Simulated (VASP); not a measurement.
Input of a VASP 6.6.1 run:

File POSCAR:

```
B
1.0
    1.1451651497      0.6611614075      1.4787851279
   -1.1451651497      0.6611614075      1.4787851279
    0.0000000000     -1.3223228149      1.4787851279
B
1
Direct
    0.0000000000      0.0000000000      0.0000000000
```

Contents of INCAR.step1:

```
SYSTEM = B
ALGO = Normal
EDIFF = 1E-5
ENCUT = 550
GGA = PE
GGA_COMPAT = .FALSE.
ISMEAR = 0
LASPH = .TRUE.
LCHARG = .FALSE.
LREAL = .FALSE.
LWAVE = .TRUE.
NBANDS = 8
NELM = 120
PREC = Accurate
SIGMA = 0.1
```

INCAR.step2

```
SYSTEM = B
ALGO = Normal
EDIFF = 1E-6
ENCUT = 550
GGA_COMPAT = .FALSE.
ISIF = 2
ISMEAR = 0
ISTART = 1
LASPH = .TRUE.
LCHARG = .FALSE.
LMIXTAU = .TRUE.
LREAL = .FALSE.
LWAVE = .FALSE.
METAGGA = R2SCAN
NBANDS = 8
NELM = 120
PREC = Accurate
SIGMA = 0.1
```

Contents of KPOINTS:

```
k-points
0
G
  9 9 9
  0 0 0
```

Potentials or basis: VASP PAW PBE potentials, release 64 (B).

The run is started by

```bash
$ cat potpaw_PBE.64/B/POTCAR > POTCAR
$ cp INCAR.step1 INCAR
$ mpirun -np 1 vasp_std > vasp.out
$ cp INCAR.step2 INCAR
$ mpirun -np 1 vasp_std > vasp.out
```

Question: Predict the pressure.

Answer: -23.0 GPa.

Question: What does it give for the band gap on the k mesh?

Answer: Zero (an odd number of electrons rules out a gap without spin polarisation).

Stress tensor (GPa, compression positive):
```
 -3.49   0.00   0.00
  0.00  -3.49   0.00
  0.00   0.00 -62.11
```

Caveat: the k points lie up to 0.39 Å⁻¹ apart, too coarse for converged energies and pressures of a metal; the PAW data sets were made with another functional, which shifts forces and pressure a little.

The r2SCAN single point behind this took 24 s on one MPI rank of AMD EPYC 7R13. The host was shared with other jobs.
